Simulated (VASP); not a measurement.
# EuBe4 (Im-3m) in VASP: relaxation of cell and atoms with PBE

Aim: the relaxation of cell and atoms of EuBe4 with PBE.

All numbers are computed with VASP 6.6.1; they aren't measurements. Logs are shortened: lines on timing, memory, paths and dates and some standing lists are left out, and cuts for length are marked.

**1. The cell of the first run**

It takes space group Im-3m (No. 229, cubic). Conventional cell: a = 6.087 Å, b = 6.087 Å, c = 6.087 Å, α = 90.00°, β = 90.00°, γ = 90.00°. Eu (site symmetry m-3m) has 8 Be at 2.64 Å within 3.5 Å. Within 3.5 Å of Be (site symmetry -3m) lie 2 Eu at 2.64 Å and 6 Be at 3.04 Å.

The cell was generated, and may not be a known phase.

**2. Relaxation of cell and atoms, PBE, collinear spin, ferromagnetic start**

INCAR

```
SYSTEM = EuBe4
PREC     = Accurate       ! precision mode
ENCUT    = 600            ! plane-wave cutoff, eV
EDIFF    = 1E-6           ! SCF threshold, eV
ISMEAR   = 0              ! smearing method
SIGMA    = 0.1            ! smearing width, eV
LREAL    = .FALSE.        ! projectors in reciprocal space
LASPH    = .TRUE.         ! aspherical terms in the spheres
NELM     = 150            ! most SCF steps
ALGO     = Fast           ! electronic algorithm
ISIF     = 3              ! what is computed and relaxed
LWAVE    = .FALSE.        ! write WAVECAR
LCHARG   = .FALSE.        ! write CHGCAR
ISPIN    = 2              ! spin polarisation
MAGMOM   = 7.31 0 0 0 0   ! initial moments
LORBIT   = 11             ! projections on sites
LMAXMIX  = 6              ! l up to which the mixer works
GGA      = PE             ! functional
IBRION   = 2              ! ionic algorithm
NSW      = 100            ! ionic steps
EDIFFG   = -0.01          ! ionic threshold
```

KPOINTS

```
Automatic mesh
0
G
  10 10 10
  0 0 0
```

POSCAR

```
EuBe4
1.0
   -3.0433622619      3.0433622619      3.0433622619
    3.0433622619     -3.0433622619      3.0433622619
    3.0433622619      3.0433622619     -3.0433622619
Eu Be
1 4
Direct
    0.0000000000      0.0000000000      0.0000000000
    0.5000000000      0.5000000000      0.5000000000
    0.5000000000      0.0000000000      0.0000000000
    0.0000000000      0.0000000000      0.5000000000
    0.0000000000      0.5000000000      0.0000000000
```

Potentials or basis: VASP PAW PBE potentials, release 64 (Eu, Be).

Run with:

```
$ cat potpaw_PBE.64/Eu/POTCAR potpaw_PBE.64/Be/POTCAR > POTCAR
$ mpirun -np 1 vasp_std > vasp.out
```

OUTCAR:

```text
SYSTEM = EuBe4
   PREC = Accurate
   ENCUT = 600
   EDIFF = 1E-6
   ISMEAR = 0
   LREAL = .FALSE.
   LASPH = .TRUE.
   NELM = 150
   ISIF = 3
   ISPIN = 2
   LORBIT = 11
   GGA = PE
   IBRION = 2
   NSW = 100
   EDIFFG = -0.01

 ion  position               nearest neighbor table
   1  0.000  0.000  0.000-   2 2.64   3 2.64   4 2.64   5 2.64   4 2.64   5 2.64   3 2.64   2 2.64

   2  0.500  0.500  0.500-   1 2.64   1 2.64
   3  0.500  0.000  0.000-   1 2.64   1 2.64
   4  0.000  0.000  0.500-   1 2.64   1 2.64
   5  0.000  0.500  0.000-   1 2.64   1 2.64

  LATTYP: Found a body centered cubic cell.
 ALAT       =     6.0867245238

  Lattice vectors:

 A1 = (  -3.0433622619,   3.0433622619,   3.0433622619)
 A2 = (   3.0433622619,  -3.0433622619,   3.0433622619)
 A3 = (   3.0433622619,   3.0433622619,  -3.0433622619)

Analysis of symmetry for initial positions (statically):
=====================================================================
 Subroutine PRICEL returns:
 Original cell was already a primitive cell.

 Routine SETGRP: Setting up the symmetry group for a
 body centered cubic supercell.

 Subroutine GETGRP returns: Found 48 space group operations
 (whereof 48 operations were pure point group operations)
 out of a pool of 48 trial point group operations.

The static configuration has the point symmetry O_h .

Analysis of symmetry for dynamics (positions and initial velocities):
=====================================================================
 Subroutine PRICEL returns:
 Original cell was already a primitive cell.

 Routine SETGRP: Setting up the symmetry group for a
 body centered cubic supercell.

 Subroutine GETGRP returns: Found 48 space group operations
 (whereof 48 operations were pure point group operations)
 out of a pool of 48 trial point group operations.

The dynamic configuration has the point symmetry O_h .

Analysis of structural, dynamic, and magnetic symmetry:
=====================================================================
 Subroutine PRICEL returns:
 Original cell was already a primitive cell.

 Routine SETGRP: Setting up the symmetry group for a
 body centered cubic supercell.

 Subroutine GETGRP returns: Found 48 space group operations
 (whereof 48 operations were pure point group operations)
 out of a pool of 48 trial point group operations.

The overall configuration has the point symmetry O_h .

 Subroutine INISYM returns: Found 48 space group operations
 (whereof 48 operations are pure point group operations),
 and found     1 'primitive' translations

----------------------------------------------------------------------------------------

                                     Primitive cell

  volume of cell :     112.7511

  direct lattice vectors                    reciprocal lattice vectors
    -3.043362262  3.043362262  3.043362262     0.000000000  0.164291976  0.164291976
     3.043362262 -3.043362262  3.043362262     0.164291976  0.000000000  0.164291976
     3.043362262  3.043362262 -3.043362262     0.164291976  0.164291976  0.000000000

  length of vectors
     5.271258063  5.271258063  5.271258063     0.232343941  0.232343941  0.232343941

  position of ions in fractional coordinates (direct lattice)
     0.000000000  0.000000000  0.000000000
     0.500000000  0.500000000  0.500000000
     0.500000000  0.000000000  0.000000000
     0.000000000  0.000000000  0.500000000
     0.000000000  0.500000000  0.000000000

  ion indices of the primitive-cell ions
   primitive index   ion index
                 1           1
                 2           2
                 3           3
                 4           4
                 5           5

----------------------------------------------------------------------------------------

 KPOINTS: Automatic mesh

Automatic generation of k-mesh.
 Grid dimensions read from file:
 generate k-points for:   10   10   10

[... 78 lines left out ...]
   ISMEAR =     0;   SIGMA  =   0.10  broadening in eV -4-tet -1-fermi 0-gaus
   EFERMI_NEDOS =   21; number of points for ismear=-14 and -15
   IALGO  =     68    algorithm
   IMIX   =      4    mixing-type and parameters
     AMIX     =   0.40;   BMIX     =  1.00
     AMIX_MAG =   1.60;   BMIX_MAG =  1.00
  volume/ion in A,a.u.               =      22.55       152.18
  Fermi-wavevector in a.u.,A,eV,Ry     =   0.990865  1.872463 13.358385  0.981814
  Thomas-Fermi vector in A             =   2.122566
   LORBIT       =     11    0 simple, 1 ext, 2 COOP (PROOUT), +10 PAW based schemes
   GGA     = PE    functional components
   LHFCALC =     F    Hartree Fock is set to
   AEXX    =    0.0000 exact exchange contribution
   IVDW    =     0    specifies the selected vdW correction
   LEPSILON=     F    determine dielectric tensor
   LRPA    =     F    only Hartree local field effects (RPA)
 conjugate gradient relaxation of ions
 spin polarized calculation
 RMM-DIIS sequential band-by-band and
 Gauss-broadening in eV      SIGMA  =   0.10
  energy-cutoff  :      600.00
  volume of cell :      112.75
 maximum number of plane-waves:      3783
   NGX = 21   NGY = 21   NGZ = 21

--------------------------------------- Ionic step        1  -------------------------------------------

 number of electron      25.0000004 magnetization       7.8269604

 Free energy of the ion-electron system (eV)
  ---------------------------------------------------
  ext. energy  EPLUGINS =         0.00000000
  ---------------------------------------------------
  free energy    TOTEN  =       -16.78172757 eV

  energy without entropy =      -16.76425206  energy(sigma->0) =      -16.77298982

------------------------ aborting loop because EDIFF is reached ----------------------------------------

  FORCE on cell =-STRESS in cart. coord.  units (eV):
  Direction    XX          YY          ZZ          XY          YZ          ZX
  --------------------------------------------------------------------------------------
  -------------------------------------------------------------------------------------
  Total        0.1023956      0.1023956      0.1023956      0.0000000      0.0000000     -0.0000000
  in kB        1.4550267      1.4550267      1.4550267      0.0000000      0.0000000     -0.0000000
  external PRESSURE =       1.4550267 kB  Pullay stress =       0.0000000 kB

 VOLUME and BASIS-vectors are now :
 -----------------------------------------------------------------------------
  energy-cutoff  :      600.00
  volume of cell :      112.75
      direct lattice vectors                 reciprocal lattice vectors
    -3.043362262  3.043362262  3.043362262     0.000000000  0.164291976  0.164291976
     3.043362262 -3.043362262  3.043362262     0.164291976  0.000000000  0.164291976
     3.043362262  3.043362262 -3.043362262     0.164291976  0.164291976  0.000000000

 POSITION                                       TOTAL-FORCE (eV/Angst)
 -----------------------------------------------------------------------------------
      0.00000      0.00000      0.00000        -0.000000     -0.000000      0.000000
      1.52168      1.52168      1.52168         0.000000      0.000000     -0.000000
     -1.52168      1.52168      1.52168        -0.000000      0.000000     -0.000000
      1.52168      1.52168     -1.52168         0.000000     -0.000000     -0.000000
      1.52168     -1.52168      1.52168        -0.000000      0.000000     -0.000000
 -----------------------------------------------------------------------------------
    total drift:                                0.000000     -0.000000     -0.000000

  FREE ENERGIE OF THE ION-ELECTRON SYSTEM (eV)
  ---------------------------------------------------
  free  energy   TOTEN  =       -16.7817275733 eV

  energy  without entropy=      -16.7642520624  energy(sigma->0) =      -16.77298982

--------------------------------------- Ionic step        2  -------------------------------------------

 number of electron      25.0000004 magnetization       7.8213178

 Free energy of the ion-electron system (eV)
  ---------------------------------------------------
  ext. energy  EPLUGINS =         0.00000000
  ---------------------------------------------------
  free energy    TOTEN  =       -16.78205282 eV

  energy without entropy =      -16.76446172  energy(sigma->0) =      -16.77325727

 E-fermi :   1.0509     XC(G=0):  -8.2375

 val. band max:        1.0392946415   @ k =  -0.3000   0.4000   0.2000
 cond. band min:       1.0535885181   @ k =  -0.4000   0.4000   0.2000
 fundamental gap:      0.0142938766
 Fermi energy:         1.0508546906

 spin component 1

 k-point     1 :       0.0000    0.0000    0.0000
  band No.  band energies     occupation
      1     -39.8588      1.00000
      2     -18.7363      1.00000
      3     -18.7363      1.00000
      4     -18.7363      1.00000
      5      -4.6007      1.00000
      6      -0.2828      1.00000
[... 541 lines left out ...]
     19       1.8756      0.00000
     20       2.3890      0.00000

 [... further k-points ...]

 spin component 2

 k-point     1 :       0.0000    0.0000    0.0000
  band No.  band energies     occupation
      1     -36.7615      1.00000
      2     -16.4685      1.00000
      3     -16.4685      1.00000
      4     -16.4685      1.00000
      5      -4.2444      1.00000
      6       0.3536      1.00000
[... 541 lines left out ...]
     19       5.2428      0.00000
     20       5.2852      0.00000

 [... further k-points ...]

------------------------ aborting loop because EDIFF is reached ----------------------------------------

  FORCE on cell =-STRESS in cart. coord.  units (eV):
  Direction    XX          YY          ZZ          XY          YZ          ZX
  --------------------------------------------------------------------------------------
  -------------------------------------------------------------------------------------
  Total       -0.0486414     -0.0486414     -0.0486414      0.0000000     -0.0000000      0.0000000
  in kB       -0.6891420     -0.6891420     -0.6891420      0.0000000     -0.0000000      0.0000000
  external PRESSURE =      -0.6891420 kB  Pullay stress =       0.0000000 kB

 VOLUME and BASIS-vectors are now :
 -----------------------------------------------------------------------------
  energy-cutoff  :      600.00
  volume of cell :      113.09
      direct lattice vectors                 reciprocal lattice vectors
    -3.046369004  3.046369004  3.046369004     0.000000000  0.164129821  0.164129821
     3.046369004 -3.046369004  3.046369004     0.164129821  0.000000000  0.164129821
     3.046369004  3.046369004 -3.046369004     0.164129821  0.164129821  0.000000000

 POSITION                                       TOTAL-FORCE (eV/Angst)
 -----------------------------------------------------------------------------------
      3.04637      3.04637     -3.04637         0.000000      0.000000     -0.000000
      1.52318      1.52318      1.52318        -0.000000     -0.000000      0.000000
      4.56955      1.52318      1.52318        -0.000000     -0.000000     -0.000000
     -1.52318      4.56955      1.52318        -0.000000     -0.000000      0.000000
      1.52318     -1.52318      1.52318        -0.000000      0.000000      0.000000
 -----------------------------------------------------------------------------------
    total drift:                                0.000000      0.000000     -0.000000

  FREE ENERGIE OF THE ION-ELECTRON SYSTEM (eV)
  ---------------------------------------------------
  free  energy   TOTEN  =       -16.7820528205 eV

  energy  without entropy=      -16.7644617192  energy(sigma->0) =      -16.77325727

 reached required accuracy - stopping structural energy minimisation

 total charge

# of ion       s       p       d       f       tot
--------------------------------------------------
    1        2.103   5.663   0.755   6.458  14.978
    2        0.501   0.277   0.000   0.000   0.777
    3        0.501   0.277   0.000   0.000   0.777
    4        0.501   0.277   0.000   0.000   0.777
    5        0.501   0.277   0.000   0.000   0.777
--------------------------------------------------
tot          4.106   6.770   0.755   6.458  18.088

 magnetization (x)

# of ion       s       p       d       f       tot
--------------------------------------------------
    1        0.010  -0.082   0.314   6.444   6.687
    2        0.016   0.072   0.000   0.000   0.088
    3        0.016   0.072   0.000   0.000   0.088
    4        0.016   0.072   0.000   0.000   0.088
    5        0.016   0.072   0.000   0.000   0.088
--------------------------------------------------
tot          0.073   0.206   0.314   6.444   7.038
```

It took 19 min on 1 thread of AMD EPYC 9755, shared host; peak memory 0.44 GiB.

What came out:

```yaml
Free_energy: -16.7821 eV
Relaxed_volume: 22.62 Å³/atom
Relaxed_cell: a = 5.276 Å, b = 5.276 Å, c = 5.276 Å, α = 109.47°, β = 109.47°, γ = 109.47°
Space_group_after_relaxing_to_0.1_Å: Im-3m (No. 229)
Energy_gained_by_relaxing: 0.1 meV/atom
Ionic_steps: 2
Pressure_after_relaxing: -0.1 GPa
Net_moment: 7.82 μB per cell
Site_moments: Eu +6.69; Be +0.09 μB
Valence_electrons_inside_the_program's_atomic_spheres: Eu 14.98; Be 0.78
```

The path:
```csv
step,energy change (eV),largest force (eV/Å),pressure (GPa),volume (Å³)
1,0.0000,0.0000,0.15,112.75
2,-0.0003,0.0000,-0.07,113.09
```

Final structure:
```
Eu Be
1.0
    -3.04637    3.04637    3.04637
     3.04637   -3.04637    3.04637
     3.04637    3.04637   -3.04637
Eu Be
1 4
Direct
  0.00000 0.00000 0.00000
  0.50000 0.50000 0.50000
  0.50000 0.00000 0.00000
  0.00000 0.00000 0.50000
  0.00000 0.50000 0.00000
```

Levels at points of the mesh, in eV from the Fermi level:
Spin up:
```tsv
k point	band 12	band 13	band 14	band 15	band 16	band 17	band 18	band 19	band 20
(0.00, 0.00, 0.00)	-0.52	-0.41	-0.41	-0.41	1.05	1.05	1.05	1.19	1.19
(0.50, 0.00, 0.00)	-0.43	-0.41	-0.40	-0.35	-0.05	0.01	0.58	0.69	0.84
(0.50, 0.50, 0.50)	-0.47	-0.47	-0.47	-0.36	-0.36	-0.36	-0.29	-0.29	-0.29
```
Spin down:
```tsv
k point	band 4	band 5	band 6	band 7	band 8	band 9	band 10	band 11	band 12	band 13
(0.00, 0.00, 0.00)	-17.52	-5.30	-0.70	-0.70	-0.70	0.63	0.63	0.63	1.81	1.81
(0.50, 0.00, 0.00)	-17.52	-3.68	-3.01	-1.75	-0.50	0.08	0.51	0.96	1.33	1.41
(0.50, 0.50, 0.50)	-17.52	-1.98	-1.98	-1.58	-1.58	-1.58	-1.20	0.33	0.33	0.33
```

Caveat: the bands computed are all filled at some k points, so no gap is given; spin-orbit coupling is left out, which moves the levels of the heavy elements; semilocal functionals describe open f shells poorly, which spoils levels, moments and volumes. The state reached can hang on the start; a lower one may exist.
